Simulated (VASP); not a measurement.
# Cs (Im-3m) in VASP: single point with PBEsol

Aim: the single point of Cs with PBEsol.

Everything below comes from runs of VASP 6.6.1. Logs are shortened: lines on timing, memory, paths and dates and some standing lists are left out, and cuts for length are marked.

## 1. The cell of the first run

Symmetry: Im-3m, No. 229, cubic system. Conventional cell: a = 5.985 Å, b = 5.985 Å, c = 5.985 Å, α = 90.00°, β = 90.00°, γ = 90.00°.

## 2. Single point, PBEsol (Rb replaced by Cs, lengths x 1.065, strained)

INCAR

```
ALGO     = Normal         # electronic algorithm
EDIFF    = 1E-6           # SCF threshold, eV
ENCUT    = 500            # plane-wave cutoff, eV
GGA      = PS             # functional
GGA_COMPAT= F            
ISIF     = 2              # what is computed and relaxed
ISMEAR   = 0              # smearing method
LASPH    = T              # aspherical terms in the spheres
LCHARG   = F              # write CHGCAR
LREAL    = F              # projectors in reciprocal space
LWAVE    = F              # write WAVECAR
NBANDS   = 10             # bands
NELM     = 120            # most SCF steps
PREC     = Accurate       # precision mode
SIGMA    = 0.1            # smearing width, eV
```

KPOINTS

```
k-points
0
Gamma
  10 10 10
```

POSCAR

```
Cs
1.0
   -2.9923262568      2.9923262568      2.9923262568
    2.9923262568     -2.9923262568      2.9923262568
    2.9923262568      2.9923262568     -2.9923262568
Cs
1
Direct
    0.0000000000      0.0000000000      0.0000000000
```

Potentials or basis: VASP PAW PBE potentials, release 64 (Cs_sv).

Run with:

```bash
cat potpaw_PBE.64/Cs_sv/POTCAR > POTCAR
mpirun -np 1 vasp_std > vasp.out
```

OUTCAR:

```text
EDIFF = 1E-6
   ENCUT = 500
   GGA = PS
   ISIF = 2
   ISMEAR = 0
   LASPH = T
   LREAL = F
   NELM = 120
   PREC = Accurate

 ion  position               nearest neighbor table
   1  0.000  0.000  0.000-

  LATTYP: Found a body centered cubic cell.
 ALAT       =     5.9846525136

  Lattice vectors:

 A1 = (  -2.9923262568,   2.9923262568,   2.9923262568)
 A2 = (   2.9923262568,  -2.9923262568,   2.9923262568)
 A3 = (   2.9923262568,   2.9923262568,  -2.9923262568)

Analysis of symmetry for initial positions (statically):
=====================================================================
 Subroutine PRICEL returns:
 Original cell was already a primitive cell.

 Routine SETGRP: Setting up the symmetry group for a
 body centered cubic supercell.

 Subroutine GETGRP returns: Found 48 space group operations
 (whereof 48 operations were pure point group operations)
 out of a pool of 48 trial point group operations.

The static configuration has the point symmetry O_h .

Analysis of symmetry for dynamics (positions and initial velocities):
=====================================================================
 Subroutine PRICEL returns:
 Original cell was already a primitive cell.

 Routine SETGRP: Setting up the symmetry group for a
 body centered cubic supercell.

 Subroutine GETGRP returns: Found 48 space group operations
 (whereof 48 operations were pure point group operations)
 out of a pool of 48 trial point group operations.

The dynamic configuration has the point symmetry O_h .

 Subroutine INISYM returns: Found 48 space group operations
 (whereof 48 operations are pure point group operations),
 and found     1 'primitive' translations

----------------------------------------------------------------------------------------

                                     Primitive cell

  volume of cell :     107.1734

  direct lattice vectors                    reciprocal lattice vectors
    -2.992326257  2.992326257  2.992326257     0.000000000  0.167094079  0.167094079
     2.992326257 -2.992326257  2.992326257     0.167094079  0.000000000  0.167094079
     2.992326257  2.992326257 -2.992326257     0.167094079  0.167094079  0.000000000

  length of vectors
     5.182861110  5.182861110  5.182861110     0.236306713  0.236306713  0.236306713

  position of ions in fractional coordinates (direct lattice)
     0.000000000  0.000000000  0.000000000

  ion indices of the primitive-cell ions
   primitive index   ion index
                 1           1

----------------------------------------------------------------------------------------

 KPOINTS: k-points

Automatic generation of k-mesh.
 Grid dimensions read from file:
 generate k-points for:   10   10   10

 Generating k-lattice:

  Cartesian coordinates                     Fractional coordinates (reciprocal lattice)
     0.000000000  0.016709408  0.016709408     0.100000000  0.000000000  0.000000000
     0.016709408  0.000000000  0.016709408     0.000000000  0.100000000  0.000000000
     0.016709408  0.016709408  0.000000000     0.000000000  0.000000000  0.100000000

  Length of vectors
     0.023630671  0.023630671  0.023630671

  Shift w.r.t. Gamma in fractional coordinates (k-lattice)
     0.000000000  0.000000000  0.000000000

 Subroutine IBZKPT returns following result:
 ===========================================

 Found     47 irreducible k-points:

 Following reciprocal coordinates:
            Coordinates               Weight
  0.000000  0.000000  0.000000      1.000000
  0.100000  0.000000  0.000000     12.000000
  0.200000  0.000000  0.000000     12.000000
  0.300000  0.000000  0.000000     12.000000
  0.400000  0.000000  0.000000     12.000000
  0.500000  0.000000  0.000000      6.000000
[... 16 lines left out ...]
  0.300000  0.300000  0.100000      8.000000
 -0.300000  0.300000  0.100000     24.000000
 [... further k-points ...]
   k-points           NKPTS =     47   k-points in BZ     NKDIM =     47   number of bands    NBANDS=     10
   number of dos      NEDOS =    301   number of ions     NIONS =      1
   total plane-waves  NPLWV =  64000
   dimension x,y,z NGX =    40 NGY =   40 NGZ =   40
   dimension x,y,z NGXF=    80 NGYF=   80 NGZF=   80
   ions per type =               1
   NGX,Y,Z   is equivalent  to a cutoff of  12.83, 12.83, 12.83 a.u.
   NGXF,Y,Z  is equivalent  to a cutoff of  25.66, 25.66, 25.66 a.u.
 SYSTEM =  unknown system
   PREC   = accura    normal or accurate (medium, high low for compatibility)
   ISTART =      0    job   : 0-new  1-cont  2-samecut
   ICHARG =      2    charge: 1-file 2-atom 10-const
   ISPIN  =      1    spin polarized calculation?
   LNONCOLLINEAR =      F non collinear calculations
   LSORBIT =      F    spin-orbit coupling
   LASPH  =      T    aspherical Exc in radial PAW
   ENCUT  =  500.0 eV  36.75 Ry    6.06 a.u.   9.45  9.45  9.45*2*pi/ulx,y,z
   NELM   =    120;   NELMIN=  2; NELMDL= -5     # of ELM steps
   EDIFF  = 0.1E-05   stopping-criterion for ELM
   LREAL  =      F    real-space projection
   EDIFFG = 0.1E-04   stopping-criterion for IOM
   NSW    =      0    number of steps for IOM
   IBRION =     -1    ionic relax: 0-MD 1-quasi-New 2-CG
   NFREE  =      0    steps in history (QN), initial steepest desc. (CG)
   ISIF   =      2    stress and relaxation
   ISYM   =      2    0-nonsym 1-usesym 2-fastsym
   POTIM  = 0.5000    time-step for ionic-motion
   TEBEG  =    0.0;   TEEND  =   0.0 temperature during run
   PSTRESS=    0.0 pullay stress
   NELECT =       9.0000    total number of electrons
   NUPDOWN=      -1.0000    fix difference up-down
   EMIN   =  10.00;   EMAX   =-10.00  energy-range for DOS
   EFERMI =   0.00;   METHOD = LEGACY
   ISMEAR =     0;   SIGMA  =   0.10  broadening in eV -4-tet -1-fermi 0-gaus
   EFERMI_NEDOS =   21; number of points for ismear=-14 and -15
   IALGO  =     38    algorithm
   IMIX   =      4    mixing-type and parameters
     AMIX     =   0.40;   BMIX     =  1.00
     AMIX_MAG =   1.60;   BMIX_MAG =  1.00
  volume/ion in A,a.u.               =     107.17       723.24
  Fermi-wavevector in a.u.,A,eV,Ry     =   0.716902  1.354749  6.992702  0.513949
  Thomas-Fermi vector in A             =   1.805444
   LORBIT       =      0    0 simple, 1 ext, 2 COOP (PROOUT), +10 PAW based schemes
   GGA     = PS    functional components
   LHFCALC =     F    Hartree Fock is set to
   AEXX    =    0.0000 exact exchange contribution
   IVDW    =     0    specifies the selected vdW correction
   LEPSILON=     F    determine dielectric tensor
   LRPA    =     F    only Hartree local field effects (RPA)
 non-spin polarized calculation
 Gauss-broadening in eV      SIGMA  =   0.10
  energy-cutoff  :      500.00
  volume of cell :      107.17
 maximum number of plane-waves:      2737
 NGX is ok and might be reduce to    40

 number of electron       8.9999998 magnetization

 Free energy of the ion-electron system (eV)
  ---------------------------------------------------
  ext. energy  EPLUGINS =         0.00000000
  ---------------------------------------------------
  free energy    TOTEN  =        -0.94263153 eV

  energy without entropy =       -0.93319568  energy(sigma->0) =       -0.93791361

 E-fermi :   0.5539     XC(G=0):  -5.6635

 val. band max:        0.5517666279   @ k =   0.5000   0.0000   0.0000
 cond. band min:       0.5626647481   @ k =   0.4000   0.1000   0.0000
 fundamental gap:      0.0108981201
 Fermi energy:         0.5539001885

 k-point     1 :       0.0000    0.0000    0.0000
  band No.  band energies     occupation
      1     -23.2558      2.00000
      2      -9.9630      2.00000
      3      -9.9630      2.00000
      4      -9.9630      2.00000
      5      -1.2067      2.00000
      6       3.0903      0.00000
      7       3.0903      0.00000
      8       3.0903      0.00000
      9       4.0175      0.00000
     10       4.0175      0.00000

 k-point     2 :       0.1000    0.0000    0.0000
  band No.  band energies     occupation
      1     -23.2549      2.00000
      2      -9.9806      2.00000
      3      -9.9686      2.00000
      4      -9.9631      2.00000
      5      -1.0878      2.00000
      6       2.9629      0.00000
      7       2.9768      0.00000
      8       3.2107      0.00000
      9       3.8333      0.00000
     10       3.9946      0.00000

 k-point     3 :       0.2000    0.0000    0.0000
  band No.  band energies     occupation
      1     -23.2525      2.00000
      2     -10.0257      2.00000
      3      -9.9832      2.00000
      4      -9.9632      2.00000
      5      -0.7501      2.00000
      6       2.5574      0.00000
      7       2.6909      0.00000
      8       3.5662      0.00000
      9       3.7934      0.00000
     10       3.9839      0.00000

 k-point     4 :       0.3000    0.0000    0.0000
  band No.  band energies     occupation
      1     -23.2496      2.00000
      2     -10.0800      2.00000
      3     -10.0010      2.00000
      4      -9.9634      2.00000
      5      -0.2544      2.00000
      6       2.0669      0.00000
      7       2.4273      0.00000
      8       3.9226      0.00000
      9       4.0705      0.00000
     10       4.1394      0.00000
[... 222 lines left out ...]
 k-point    22 :      -0.2000    0.2000    0.1000
  band No.  band energies     occupation
      1     -23.2517      2.00000
      2     -10.0258      2.00000
      3      -9.9891      2.00000
      4      -9.9770      2.00000
      5      -0.6394      2.00000
      6       2.5841      0.00000
      7       2.7539      0.00000
      8       3.2444      0.00000
      9       3.5319      0.00000
     10       4.3604      0.00000

 k-point    23 :       0.3000    0.3000    0.1000
  band No.  band energies     occupation
      1     -23.2457      2.00000
      2     -10.0739      2.00000
      3     -10.0739      2.00000
      4     -10.0000      2.00000
      5       1.4389      0.00000
      6       1.5067      0.00000
      7       1.5067      0.00000
      8       3.6075      0.00000
      9       4.4543      0.00000
     10       4.4543      0.00000

 k-point    24 :      -0.3000    0.3000    0.1000
  band No.  band energies     occupation
      1     -23.2488      2.00000
      2     -10.0776      2.00000
      3     -10.0071      2.00000
      4      -9.9766      2.00000
      5      -0.1509      2.00000
      6       2.0658      0.00000
      7       2.5150      0.00000
      8       3.3723      0.00000
      9       4.0965      0.00000
     10       4.4047      0.00000

 [... further k-points ...]
[... 5 lines left out ...]
  --------------------------------------------------------------------------------------
  -------------------------------------------------------------------------------------
  Total        0.0143541      0.0143541      0.0143541      0.0000000     -0.0000000      0.0000000
  in kB        0.2145851      0.2145851      0.2145851      0.0000000     -0.0000000      0.0000000
  external PRESSURE =       0.2145851 kB  Pullay stress =       0.0000000 kB

 VOLUME and BASIS-vectors are now :
 -----------------------------------------------------------------------------
  energy-cutoff  :      500.00
  volume of cell :      107.17
      direct lattice vectors                 reciprocal lattice vectors
    -2.992326257  2.992326257  2.992326257     0.000000000  0.167094079  0.167094079
     2.992326257 -2.992326257  2.992326257     0.167094079  0.000000000  0.167094079
     2.992326257  2.992326257 -2.992326257     0.167094079  0.167094079  0.000000000

 POSITION                                       TOTAL-FORCE (eV/Angst)
 -----------------------------------------------------------------------------------
      0.00000      0.00000      0.00000        -0.000000      0.000000     -0.000000
 -----------------------------------------------------------------------------------
    total drift:                               -0.000000      0.000000     -0.000000

  FREE ENERGIE OF THE ION-ELECTRON SYSTEM (eV)
  ---------------------------------------------------
  free  energy   TOTEN  =        -0.9426315319 eV

  energy  without entropy=       -0.9331956840  energy(sigma->0) =       -0.93791361
```

Run time: 44 s. Hardware: 1 thread of Intel Xeon 8481C, shared host; peak memory 0.24 GiB.

What came out:

* Free energy: -0.9426 eV
* Pressure: 0.0 GPa
* Band gap on the k mesh: zero (an odd number of electrons rules out a gap without spin polarisation)

Caveat: the cell differs from its parent crystal (Rb replaced by Cs, lengths x 1.065, strained); the PAW data sets were made with another functional, which shifts forces and pressure a little; spin-orbit coupling is left out, which moves the levels of the heavy elements.
